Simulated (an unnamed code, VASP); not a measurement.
## BaO in VASP and in the unnamed code

File INCAR:

```
SYSTEM = BaO
  PREC = Accurate
  ENCUT = 520
  EDIFF = 1E-8
  ISMEAR = -1
  SIGMA = 0.02
  LREAL = .FALSE.
  LASPH = .TRUE.
  NELM = 120
  ALGO = Normal
  ISIF = 2
  LWAVE = .FALSE.
  LCHARG = .FALSE.
  GGA = CA
  LEFG = .TRUE.
  NBANDS = 15
  GGA_COMPAT = .FALSE.
```

File KPOINTS:

```
regular mesh
0
G
  8 8 8
  0 0 0
```

File POSCAR:

```
BaO
1.0
    0.0000000000      2.8050000000      2.7500000000
    2.8050000000      0.0000000000      2.7500000000
    2.8050000000      2.8050000000      0.0000000000
Ba O
1 1
Direct
    0.0000000000      0.0000000000      0.0000000000
    0.5000000000      0.5000000000      0.5000000000
```

Input for the unnamed code:

```yaml
crystal:
  lattice:
    - [0.0, 2.805, 2.75]
    - [2.805, 0.0, 2.75]
    - [2.805, 2.805, 0.0]
  atoms:
    - { symbol: Ba, position: [0.0, 0.0, 0.0] }
    - { symbol: O, position: [0.5, 0.5, 0.5] }
kpoints:
  mp_grid: { grid: [8, 8, 8] }
scf:
  occupations: { method: fermi_dirac, width: 0.02 }
hamiltonian:
  xc: lda
  pseudopotentials: { kind: all_electron, datasets: crystal }
output:
  forces: true
  stress: true
  eigenvalues: true
  efg: { contact_densities: true }
```

Change from the starting cell: equal xx and yy strain of +2 %, crystal datasets.

Alike in both runs: task electric field gradients; functional LDA; k mesh 8 × 8 × 8; occupations fermi-dirac, width 0.02 eV; no spin polarisation.

```csv
,VASP,unnamed code
version,VASP 6.6.1,unnamed code
potentials or method,"VASP PAW LDA potentials, release 64 (Ba_sv, O), cutoff 520 eV","all-electron PAW with datasets made for the crystal, scalar-relativistic"
```

```tsv
	VASP	unnamed code	unnamed code less VASP
gap on the k mesh at the Fermi level (eV)	1.76	1.84	+0.080
pressure (GPa)	-3.7	-5.4	-1.68
traceless stress, the component that is largest in VASP (GPa)	1.11	0.81	-0.298
size of Vzz on the site where it differs most (V/Å²)	32.0	29.8	-2.22
```

LDA's correlation is that of Perdew and Zunger in VASP and of Perdew and Wang (1992) in the unnamed code. The unnamed code ran all-electron here, and VASP with PAW potentials.

Spin-orbit coupling is off throughout.

Time and hardware:

- unnamed code: 8 s of wall time on 1 thread of an Intel Xeon Platinum 8488C (Sapphire Rapids), started by `dft run input.yaml --threads 1 --pin off --max-ram 3072MiB --backend cpu --events-out ev --progress --plain --runs-dir out`.

Each time is that of a single run on a host shared with other jobs, which can slow it. A time includes anything else that the run computed. The unnamed code was a development build. These times show the scale of the cost.
